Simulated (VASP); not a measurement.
# SnSe2 (P-3m1) in VASP: further runs

Runs on SnSe2. Level: PBE+D3(BJ). Tasks: single point.

All numbers are computed with VASP 6.6.1; they aren't measurements. Logs are shortened: lines on timing, memory, paths and dates and some standing lists are left out, and cuts for length are marked.

### Step 1. The cell of the first run

It takes space group P-3m1 (No. 164, trigonal). Conventional cell: a = 3.811 Å, b = 3.811 Å, c = 11.974 Å, α = 90.00°, β = 90.00°, γ = 120.00°. Sn (site symmetry 3m) has 6 Se at 2.68 Å within 3.5 Å. Se (site symmetry 3m) has 3 Sn at 2.68 Å and 3 Se at 3.54 Å within 3.6 Å. Within 3.5 Å of Se (site symmetry 3m) lie 3 Sn at 2.68 Å.

### Step 2. Single point, PBE+D3(BJ)

INCAR

```
ALGO = Normal
EDIFF = 1E-6
ENCUT = 500
GGA = PE
GGA_COMPAT = F
ISIF = 2
ISMEAR = -1
IVDW = 12
LASPH = T
LCHARG = T
LELF = T
LREAL = F
LVHAR = T
LWAVE = F
NBANDS = 35
NELM = 120
PREC = Accurate
SIGMA = 0.05
```

KPOINTS

```
k-points
0
Gamma
  8 8 3
```

POSCAR

```
SnSe2
1.0
   -3.8109987816      0.0000000000      0.0000000000
   -1.9054993908     -3.3004217586      0.0000000000
    0.0000000000      0.0000000000     11.9740000000
Sn Se
2 4
Direct
    0.0000000000      0.0000000000      0.7687907132
    0.0000000000      0.0000000000      0.2562635711
    0.3333333333      0.3333333333      0.8969224987
    0.3333333333      0.3333333333      0.3843953566
    0.6666666667      0.6666666667      0.1281317855
    0.6666666667      0.6666666667      0.6406589277
```

Potentials or basis: VASP PAW PBE potentials, release 64 (Sn_d, Se).

On the command line:

```
$ cat potpaw_PBE.64/Sn_d/POTCAR potpaw_PBE.64/Se/POTCAR > POTCAR
$ mpirun -np 1 vasp_std > vasp.out
```

OUTCAR:

```text
EDIFF = 1E-6
   ENCUT = 500
   GGA = PE
   ISIF = 2
   ISMEAR = -1
   IVDW = 12
   LASPH = T
   LREAL = F
   NELM = 120
   PREC = Accurate
 IVDW          = 12

 ion  position               nearest neighbor table
   1  0.000  0.000  0.769-   6 2.68   3 2.68   6 2.68   3 2.68   6 2.68   3 2.68
   2  0.000  0.000  0.256-   4 2.68   4 2.68   4 2.68   5 2.68   5 2.68   5 2.68
   3  0.333  0.333  0.897-   1 2.68   1 2.68   1 2.68
   4  0.333  0.333  0.384-   2 2.68   2 2.68   2 2.68
   5  0.667  0.667  0.128-   2 2.68   2 2.68   2 2.68
   6  0.667  0.667  0.641-   1 2.68   1 2.68   1 2.68

  LATTYP: Found a hexagonal cell.
 ALAT       =     3.8109987816
 C/A-ratio  =     3.1419584960

  Lattice vectors:

 A1 = (   1.9054993908,   3.3004217586,   0.0000000000)
 A2 = (  -3.8109987816,   0.0000000000,   0.0000000000)
 A3 = (   0.0000000000,   0.0000000000,  11.9740000000)

Analysis of symmetry for initial positions (statically):
=====================================================================
 Subroutine PRICEL returns:
 Original cell was already a primitive cell.

 Routine SETGRP: Setting up the symmetry group for a
 hexagonal supercell.

 Subroutine GETGRP returns: Found 12 space group operations
 (whereof  6 operations were pure point group operations)
 out of a pool of 24 trial point group operations.

The static configuration has the point symmetry C_3v.
 The point group associated with its full space group is D_3d.

Analysis of symmetry for dynamics (positions and initial velocities):
=====================================================================
 Subroutine PRICEL returns:
 Original cell was already a primitive cell.

 Routine SETGRP: Setting up the symmetry group for a
 hexagonal supercell.

 Subroutine GETGRP returns: Found 12 space group operations
 (whereof  6 operations were pure point group operations)
 out of a pool of 24 trial point group operations.

The dynamic configuration has the point symmetry C_3v.
 The point group associated with its full space group is D_3d.

 Subroutine INISYM returns: Found 12 space group operations
 (whereof  6 operations are pure point group operations),
 and found     1 'primitive' translations

----------------------------------------------------------------------------------------

                                     Primitive cell

  volume of cell :     150.6078

  direct lattice vectors                    reciprocal lattice vectors
    -3.810998782  0.000000000  0.000000000    -0.262398405  0.151495789  0.000000000
    -1.905499391 -3.300421759  0.000000000     0.000000000 -0.302991579  0.000000000
     0.000000000  0.000000000 11.974000000     0.000000000  0.000000000  0.083514281

  length of vectors
     3.810998782  3.810998782 11.974000000     0.302991579  0.302991579  0.083514281

  position of ions in fractional coordinates (direct lattice)
     0.000000000  0.000000000  0.768790713
     0.000000000  0.000000000  0.256263571
     0.333333333  0.333333333  0.896922499
     0.333333333  0.333333333  0.384395357
     0.666666667  0.666666667  0.128131786
     0.666666667  0.666666667  0.640658928

  ion indices of the primitive-cell ions
   primitive index   ion index
                 1           1
                 2           2
                 3           3
                 4           4
                 5           5
                 6           6

----------------------------------------------------------------------------------------

 KPOINTS: k-points

Automatic generation of k-mesh.
 Grid dimensions read from file:
 generate k-points for:    8    8    3

 Generating k-lattice:

  Cartesian coordinates                     Fractional coordinates (reciprocal lattice)
    -0.032799801  0.018936974  0.000000000     0.125000000 -0.000000000  0.000000000
     0.000000000 -0.037873947  0.000000000     0.000000000  0.125000000  0.000000000
     0.000000000  0.000000000  0.027838094     0.000000000  0.000000000  0.333333333

  Length of vectors
     0.037873947  0.037873947  0.027838094

  Shift w.r.t. Gamma in fractional coordinates (k-lattice)
     0.000000000  0.000000000  0.000000000

 Subroutine IBZKPT returns following result:
 ===========================================

 Found     25 irreducible k-points:

 Following reciprocal coordinates:
            Coordinates               Weight
  0.000000  0.000000  0.000000      1.000000
  0.125000  0.000000  0.000000      6.000000
  0.250000  0.000000  0.000000      6.000000
  0.375000 -0.000000  0.000000      6.000000
  0.500000  0.000000  0.000000      3.000000
  0.250000  0.125000  0.000000      6.000000
[... 16 lines left out ...]
  0.375000  0.500000  0.333333     12.000000
  0.500000  0.250000  0.333333     12.000000
   k-points           NKPTS =     25   k-points in BZ     NKDIM =     25   number of bands    NBANDS=     35
   number of dos      NEDOS =    301   number of ions     NIONS =      6
   total plane-waves  NPLWV =  70560
   dimension x,y,z NGX =    28 NGY =   28 NGZ =   90
   dimension x,y,z NGXF=    56 NGYF=   56 NGZF=  180
   ions per type =               2   4
   NGX,Y,Z   is equivalent  to a cutoff of  12.21, 12.21, 12.50 a.u.
   NGXF,Y,Z  is equivalent  to a cutoff of  24.43, 24.43, 24.99 a.u.
 SYSTEM =  unknown system
   PREC   = accura    normal or accurate (medium, high low for compatibility)
   ISTART =      0    job   : 0-new  1-cont  2-samecut
   ICHARG =      2    charge: 1-file 2-atom 10-const
   ISPIN  =      1    spin polarized calculation?
   LNONCOLLINEAR =      F non collinear calculations
   LSORBIT =      F    spin-orbit coupling
   LASPH  =      T    aspherical Exc in radial PAW
   ENCUT  =  500.0 eV  36.75 Ry    6.06 a.u.   6.95  6.95 21.83*2*pi/ulx,y,z
   NELM   =    120;   NELMIN=  2; NELMDL= -5     # of ELM steps
   EDIFF  = 0.1E-05   stopping-criterion for ELM
   LREAL  =      F    real-space projection
   EDIFFG = 0.1E-04   stopping-criterion for IOM
   NSW    =      0    number of steps for IOM
   IBRION =     -1    ionic relax: 0-MD 1-quasi-New 2-CG
   NFREE  =      0    steps in history (QN), initial steepest desc. (CG)
   ISIF   =      2    stress and relaxation
   ISYM   =      2    0-nonsym 1-usesym 2-fastsym
   POTIM  = 0.5000    time-step for ionic-motion
   TEBEG  =    0.0;   TEEND  =   0.0 temperature during run
   PSTRESS=    0.0 pullay stress
   NELECT =      52.0000    total number of electrons
   NUPDOWN=      -1.0000    fix difference up-down
   EMIN   =  10.00;   EMAX   =-10.00  energy-range for DOS
   EFERMI =   0.00;   METHOD = LEGACY
   ISMEAR =    -1;   SIGMA  =   0.05  broadening in eV -4-tet -1-fermi 0-gaus
   EFERMI_NEDOS =   21; number of points for ismear=-14 and -15
   IALGO  =     38    algorithm
   IMIX   =      4    mixing-type and parameters
     AMIX     =   0.40;   BMIX     =  1.00
     AMIX_MAG =   1.60;   BMIX_MAG =  1.00
  volume/ion in A,a.u.               =      25.10       169.39
  Fermi-wavevector in a.u.,A,eV,Ry     =   1.148489  2.170329 17.946446  1.319027
  Thomas-Fermi vector in A             =   2.285164
   LORBIT       =      0    0 simple, 1 ext, 2 COOP (PROOUT), +10 PAW based schemes
   GGA     = PE    functional components
   LHFCALC =     F    Hartree Fock is set to
   AEXX    =    0.0000 exact exchange contribution
   IVDW    =    12    specifies the selected vdW correction
   LEPSILON=     F    determine dielectric tensor
   LRPA    =     F    only Hartree local field effects (RPA)
 non-spin polarized calculation
  energy-cutoff  :      500.00
  volume of cell :      150.61
 maximum number of plane-waves:      3855
   NGX = 13   NGY = 13   NGZ = 43

 number of electron      52.0000004 magnetization

 Free energy of the ion-electron system (eV)
  ---------------------------------------------------
  ext. energy  EPLUGINS =         0.00000000
  ---------------------------------------------------
  free energy    TOTEN  =       -23.45719091 eV

  energy without entropy =      -23.45702781  energy(sigma->0) =      -23.45710936

 E-fermi :   4.8990     XC(G=0):  -9.6035

 val. band max:        4.5918212227   @ k =   0.1250   0.0000   0.0000
 cond. band min:       5.2023546116   @ k =   0.5000   0.0000   0.3333
 fundamental gap:      0.6105333889
 Fermi energy:         4.8989796723

 k-point     1 :       0.0000    0.0000    0.0000
  band No.  band energies     occupation
      1     -16.8269      2.00000
      2     -16.8269      2.00000
      3     -16.8269      2.00000
      4     -16.8269      2.00000
      5     -16.7887      2.00000
      6     -16.7885      2.00000
[... 27 lines left out ...]
     34       9.1081      0.00000
     35      12.3648      0.00000

 k-point     2 :       0.1250    0.0000    0.0000
  band No.  band energies     occupation
      1     -16.8348      2.00000
      2     -16.8347      2.00000
      3     -16.8216      2.00000
      4     -16.8216      2.00000
      5     -16.7845      2.00000
      6     -16.7843      2.00000
[... 27 lines left out ...]
     34       9.4783      0.00000
     35      11.5609      0.00000

 k-point     3 :       0.2500    0.0000    0.0000
  band No.  band energies     occupation
      1     -16.8559      2.00000
      2     -16.8558      2.00000
      3     -16.8123      2.00000
      4     -16.8123      2.00000
      5     -16.7868      2.00000
      6     -16.7868      2.00000
[... 27 lines left out ...]
     34      10.2883      0.00000
     35      10.9468      0.00000
[... 723 lines left out ...]
 k-point    23 :       0.3750    0.5000    0.3333
  band No.  band energies     occupation
      1     -16.8782      2.00000
      2     -16.8780      2.00000
      3     -16.8151      2.00000
      4     -16.8150      2.00000
      5     -16.7911      2.00000
      6     -16.7910      2.00000
[... 27 lines left out ...]
     34      10.7251      0.00000
     35      10.7798      0.00000

 k-point    24 :       0.5000    0.2500    0.3333
  band No.  band energies     occupation
      1     -16.8650      2.00000
      2     -16.8648      2.00000
      3     -16.8265      2.00000
      4     -16.8265      2.00000
      5     -16.7814      2.00000
      6     -16.7813      2.00000
[... 27 lines left out ...]
     34      11.2407      0.00000
     35      11.3133      0.00000

 [... further k-points ...]

------------------------ aborting loop because EDIFF is reached ----------------------------------------

 Edisp (eV)   -2.22527

 E8    (eV) :    -0.9737

  FORCE on cell =-STRESS in cart. coord.  units (eV):
  Direction    XX          YY          ZZ          XY          YZ          ZX
  --------------------------------------------------------------------------------------
  -------------------------------------------------------------------------------------
  Total       2.79087     2.79087     4.19569     0.00000    -0.00000     0.00000
  in kB      29.68948    29.68948    44.63412     0.00000    -0.00000     0.00000
  external pressure =       34.67 kB  Pullay stress =        0.00 kB

 VOLUME and BASIS-vectors are now :
 -----------------------------------------------------------------------------
  energy-cutoff  :      500.00
  volume of cell :      150.61
      direct lattice vectors                 reciprocal lattice vectors
    -3.810998782  0.000000000  0.000000000    -0.262398405  0.151495789  0.000000000
    -1.905499391 -3.300421759  0.000000000     0.000000000 -0.302991579  0.000000000
     0.000000000  0.000000000 11.974000000     0.000000000  0.000000000  0.083514281

 POSITION                                       TOTAL-FORCE (eV/Angst)
 -----------------------------------------------------------------------------------
      0.00000      0.00000      9.20550        -0.000000     -0.000000     -0.025611
      0.00000      0.00000      3.06850         0.000000      0.000000      0.025611
     -1.90550     -1.10014     10.73975        -0.000000      0.000000      0.657544
     -1.90550     -1.10014      4.60275        -0.000000     -0.000000      0.737113
     -3.81100     -2.20028      1.53425        -0.000000     -0.000000     -0.657544
     -3.81100     -2.20028      7.67125         0.000000      0.000000     -0.737113
 -----------------------------------------------------------------------------------
    total drift:                                0.000000      0.000000     -0.000130

  FREE ENERGIE OF THE ION-ELECTRON SYSTEM (eV)
  ---------------------------------------------------
  free  energy   TOTEN  =       -25.6824597903 eV

  energy  without entropy=      -25.6822966921  energy(sigma->0) =      -25.68237824
```

Run time: 2.1 min. Hardware: 1 thread of Intel Xeon 8481C, shared host; peak memory 0.31 GiB.

What came out:

```yaml
Free_energy: -25.6825 eV
Pressure: 3.5 GPa
Largest_force: 0.737 eV/Å
Band_gap_on_the_k_mesh: 0.61 eV (least direct gap 0.93 eV)
Dispersion_energy_per_atom: -0.371 eV
```

Forces on the atoms (eV/Å):
```
Sn   0.000  0.000 -0.026
Sn   0.000  0.000  0.026
Se   0.000  0.000  0.658
Se   0.000  0.000  0.737
Se   0.000  0.000 -0.658
Se   0.000  0.000 -0.737
```

Stress tensor (GPa, compression positive):
```
2.97 0.00 0.00
0.00 2.97 0.00
0.00 0.00 4.46
```

Levels at points of the mesh, in eV from the valence-band top:
```csv
k point,band 24,band 25,band 26,band 27,band 28,band 29
"(0.00, 0.00, 0.00)",-0.37,-0.37,-0.03,0.90,2.41,2.76
"(0.50, 0.00, 0.00)",-1.05,-0.95,-0.41,0.77,1.10,3.62
```

Caveat: the cell stands under pressure; semilocal functionals underestimate gaps, and a narrow one can read as zero; spin-orbit coupling is left out, which moves the levels of the heavy elements. A k mesh can miss the band edges.

### Step 3. Single point, PBE+D3(BJ)

This run uses another cell than the first one, of 25.42 Å³/atom.

INCAR

```
ALGO = Normal ; EDIFF = 1E-6
ENCUT = 500 ; GGA = PE
GGA_COMPAT = False ; ISIF = 2
ISMEAR = 0 ; IVDW = 12
LASPH = True ; LCHARG = False
LREAL = False ; LWAVE = False
NBANDS = 35 ; NELM = 120
PREC = Accurate ; SIGMA = 0.05
```

KPOINTS is that of step 2.

POSCAR

```
SnSe2
1.0
   -3.8109987816      0.0000000000      0.0000000000
   -1.9054993908     -3.3004217586      0.0000000000
    0.0000000000      0.0000000000     12.1240000000
Sn Se
2 4
Direct
    0.0000000000      0.0000000000      0.7592791158
    0.0000000000      0.0000000000      0.2530930386
    0.3333333333      0.3333333333      0.8858256351
    0.3333333333      0.3333333333      0.3796395579
    0.6666666667      0.6666666667      0.1265465193
    0.6666666667      0.6666666667      0.6327325965
```

Potentials or basis: VASP PAW PBE potentials, release 64 (Sn_d, Se).

On the command line:

```
$ cat potpaw_PBE.64/Sn_d/POTCAR potpaw_PBE.64/Se/POTCAR > POTCAR
$ mpirun -np 1 vasp_std > vasp.out
```

OUTCAR:

```text
EDIFF = 1E-6
   ENCUT = 500
   GGA = PE
   ISIF = 2
   ISMEAR = 0
   IVDW = 12
   LASPH = True
   LREAL = False
   NELM = 120
   PREC = Accurate
 IVDW          = 12

 ion  position               nearest neighbor table
   1  0.000  0.000  0.759-   3 2.68   6 2.68   6 2.68   3 2.68   6 2.68   3 2.68
   2  0.000  0.000  0.253-   4 2.68   5 2.68   5 2.68   4 2.68   5 2.68   4 2.68
   3  0.333  0.333  0.886-   1 2.68   1 2.68   1 2.68
   4  0.333  0.333  0.380-   2 2.68   2 2.68   2 2.68
   5  0.667  0.667  0.127-   2 2.68   2 2.68   2 2.68
[... 1125 lines left out ...]
  -------------------------------------------------------------------------------------
  Total       2.62191     2.62191     3.95567     0.00000     0.00000     0.00000
  in kB      27.54699    27.54699    41.56014     0.00000     0.00000     0.00000
  external pressure =       32.22 kB  Pullay stress =        0.00 kB

 VOLUME and BASIS-vectors are now :
 -----------------------------------------------------------------------------
  energy-cutoff  :      500.00
  volume of cell :      152.49
      direct lattice vectors                 reciprocal lattice vectors
    -3.810998782  0.000000000  0.000000000    -0.262398405  0.151495789  0.000000000
    -1.905499391 -3.300421759  0.000000000     0.000000000 -0.302991579  0.000000000
     0.000000000  0.000000000 12.124000000     0.000000000  0.000000000  0.082481029

 POSITION                                       TOTAL-FORCE (eV/Angst)
 -----------------------------------------------------------------------------------
      0.00000      0.00000      9.20550        -0.000000     -0.000000     -0.009577
      0.00000      0.00000      3.06850         0.000000      0.000000      0.009577
     -1.90550     -1.10014     10.73975         0.000000      0.000000      0.708896
     -1.90550     -1.10014      4.60275         0.000000     -0.000000      0.742292
     -3.81100     -2.20028      1.53425        -0.000000     -0.000000     -0.708896
     -3.81100     -2.20028      7.67125        -0.000000      0.000000     -0.742292
 -----------------------------------------------------------------------------------
    total drift:                               -0.000000     -0.000000     -0.000053

  FREE ENERGIE OF THE ION-ELECTRON SYSTEM (eV)
  ---------------------------------------------------
  free  energy   TOTEN  =       -25.6845755239 eV

  energy  without entropy=      -25.6845755239  energy(sigma->0) =      -25.68457552
```

OSZICAR:

```text
N       E                     dE             d eps       ncg     rms          rms(c)
DAV:   1     0.501605027691E+03    0.50161E+03   -0.23394E+04  1829   0.171E+03
DAV:   2     0.540216600910E+02   -0.44758E+03   -0.43103E+03  1798   0.460E+02
DAV:   3    -0.200732177027E+02   -0.74095E+02   -0.71943E+02  2107   0.163E+02
DAV:   4    -0.239401476065E+02   -0.38669E+01   -0.38364E+01  2051   0.395E+01
DAV:   5    -0.240289282798E+02   -0.88781E-01   -0.88630E-01  2320   0.661E+00    0.740E+00
DAV:   6    -0.235281121856E+02    0.50082E+00   -0.71381E-01  2411   0.829E+00    0.476E+00
DAV:   7    -0.234943144270E+02    0.33798E-01   -0.44298E-01  2315   0.359E+00    0.954E-01
DAV:   8    -0.234887836485E+02    0.55308E-02   -0.38409E-02  2380   0.183E+00    0.449E-01
DAV:   9    -0.234898295766E+02   -0.10459E-02   -0.52654E-03  2186   0.365E-01    0.934E-02
DAV:  10    -0.234898686877E+02   -0.39111E-04   -0.23458E-04  2548   0.128E-01    0.431E-02
DAV:  11    -0.234899435106E+02   -0.74823E-04   -0.96305E-05  1981   0.473E-02    0.961E-03
DAV:  12    -0.234899491722E+02   -0.56617E-05   -0.34753E-06  1967   0.108E-02    0.956E-03
DAV:  13    -0.234899502032E+02   -0.10310E-05   -0.31675E-06  1601   0.908E-03    0.204E-03
DAV:  14    -0.234899501941E+02    0.90322E-08   -0.14657E-07  1124   0.287E-03
   1 F= -.25684576E+02 E0= -.25684576E+02  d E =-.167802E-19
```

stdout:

```text
POSCAR found type information on POSCAR SnSe
 POSCAR found :  2 types and       6 ions
 scaLAPACK will be used
 LDA part: xc-table for (Slater+PW92), standard interpolation
 POSCAR, INCAR and KPOINTS ok, starting setup
 FFT: planning ... GRIDC
 FFT: planning ... GRID_SOFT
 FFT: planning ... GRID
 WAVECAR not read
 entering main loop
```

Run time: 1.7 min. Hardware: 1 thread of Intel Xeon 8481C, shared host; peak memory 0.31 GiB.

Results:

| Property | Result |
| --- | --- |
| Free energy | -25.6846 eV |
| Pressure | 3.2 GPa |
| Largest force | 0.742 eV/Å |
| Band gap on the k mesh | 0.68 eV |
| Dispersion energy per atom | -0.366 eV |

Forces in eV/Å, atoms in the order of the input:
```
Sn   0.000  0.000 -0.010
Sn   0.000  0.000  0.010
Se   0.000  0.000  0.709
Se   0.000  0.000  0.742
Se   0.000  0.000 -0.709
Se   0.000  0.000 -0.742
```

Caveat: the cell stands under pressure; semilocal functionals underestimate gaps, and a narrow one can read as zero; spin-orbit coupling is left out, which moves the levels of the heavy elements. A k mesh can miss the band edges.
